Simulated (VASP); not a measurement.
Set up this calculation in VASP 6.6.1, as the native input.

| Quantity | Value |
| --- | --- |
| Task | single point |
| Functional | r2SCAN |
| Potentials or basis | VASP PAW PBE potentials, release 64 (Ta_pv) |
| Cutoff | 550 eV |
| k mesh | 8 × 8 × 8 |
| Occupations | gaussian, width 0.1 eV |
| Spin | no spin polarisation |
| Dipole correction | no |
| Further INCAR settings | ALGO = Normal; EDIFF = 1e-06; NBANDS = 18 |

Crystal: Ta.

```xyz
2
Lattice="-2.5911 2.5911 1.4135 2.5911 -2.5911 1.4135 2.5911 2.5911 -1.4135" Properties=species:S:1:pos:R:3 pbc="T T T"
Ta    0.0000    0.0000    0.0000
Ta    0.0000    2.5911    0.7067
```

The input as run:

POSCAR

```
Ta
1.0
   -2.5910636501      2.5910636501      1.4134730508
    2.5910636501     -2.5910636501      1.4134730508
    2.5910636501      2.5910636501     -1.4134730508
Ta
2
Direct
    0.0000000000      0.0000000000      0.0000000000
    0.7500000000      0.2500000000      0.5000000000
```

INCAR.step1

```
SYSTEM = Ta
  ALGO = Normal
  EDIFF = 1E-5
  ENCUT = 550
  GGA = PE
  GGA_COMPAT = .FALSE.
  ISMEAR = 0
  LASPH = .TRUE.
  LCHARG = .FALSE.
  LREAL = .FALSE.
  LWAVE = .TRUE.
  NBANDS = 18
  NELM = 120
  PREC = Accurate
  SIGMA = 0.1
```

INCAR.step2

```
SYSTEM = Ta
  ALGO = Normal
  EDIFF = 1E-6
  ENCUT = 550
  GGA_COMPAT = .FALSE.
  ISIF = 2
  ISMEAR = 0
  ISTART = 1
  LASPH = .TRUE.
  LCHARG = .FALSE.
  LMIXTAU = .TRUE.
  LREAL = .FALSE.
  LWAVE = .FALSE.
  METAGGA = R2SCAN
  NBANDS = 18
  NELM = 120
  PREC = Accurate
  SIGMA = 0.1
```

KPOINTS

```
k-points
0
G
  8 8 8
  0 0 0
```

Potentials or basis: VASP PAW PBE potentials, release 64 (Ta_pv).

Launch:

```console
$ cat potpaw_PBE.64/Ta_pv/POTCAR > POTCAR
$ cp INCAR.step1 INCAR
$ mpirun -np 1 vasp_std > vasp.out
$ cp INCAR.step2 INCAR
$ mpirun -np 1 vasp_std > vasp.out
```

It gave:

```
Pressure               : 3.3 GPa
Band gap on the k mesh : zero (bands 11 and 12 overlap by 1.54 eV)
```

Caveat: the stress differs along the axes, from -1 to 5 GPa; the PAW data sets were made with another functional, which shifts forces and pressure a little; spin-orbit coupling is left out, which moves the levels of the heavy elements.

Run time: 2.6 min on 1 thread of Intel Xeon 8481C (shared host), peak memory 0.19 GiB.
